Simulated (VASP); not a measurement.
# B6Cl: single point with PBE

The system is B6Cl.

```
B Cl
1.0
     0.00000    3.04996    3.04996
     3.04996    0.00000    3.04996
     3.04996    3.04996    0.00000
B Cl
6 1
Direct
  0.50000 0.50000 0.00000
  0.50000 0.00000 0.50000
  0.00000 0.00000 0.50000
  0.00000 0.50000 0.00000
  0.00000 0.50000 0.50000
  0.50000 0.00000 0.00000
  0.00000 0.00000 0.00000
```

The cell was generated, and may not be a known phase.

* Program: VASP 6.6.1
* Task: single point
* Functional: PBE
* Potentials or basis: VASP PAW PBE potentials, release 64 (B, Cl)
* Cutoff: 500 eV
* k mesh: 10 × 10 × 10
* Occupations: gaussian, width 0.1 eV
* Spin: no spin polarisation
* Dipole correction: no
* Further INCAR settings: ALGO = Normal; EDIFF = 1e-06; NBANDS = 22

```yaml
Pressure: 0.4 GPa
Band_gap_on_the_k_mesh: zero (an odd number of electrons rules out a gap without spin polarisation)
```

Levels at points of the mesh, in eV from the Fermi level:
| k point | band 10 | band 11 | band 12 | band 13 | band 14 | band 15 | band 16 | band 17 |
| --- | --- | --- | --- | --- | --- | --- | --- | --- |
| (0.00, 0.00, 0.00) | -3.84 | -3.84 | -3.84 | -0.81 | -0.81 | 4.06 | 4.06 | 4.06 |
| (0.50, 0.00, 0.00) | -2.96 | -1.42 | -1.42 | -1.12 | -1.12 | 3.17 | 4.19 | 4.84 |
| (0.50, 0.50, 0.00) | -2.35 | -2.35 | -1.83 | 0.13 | 1.55 | 1.55 | 1.72 | 3.01 |

Wall time 42 s on 1 thread of Intel(R) Xeon(R) Processor (Emerald Rapids), on a shared host, peak memory 0.19 GiB.

Caveat: an odd number of electrons without spin polarisation forces a metal; a magnetic or distorted state may lie lower.
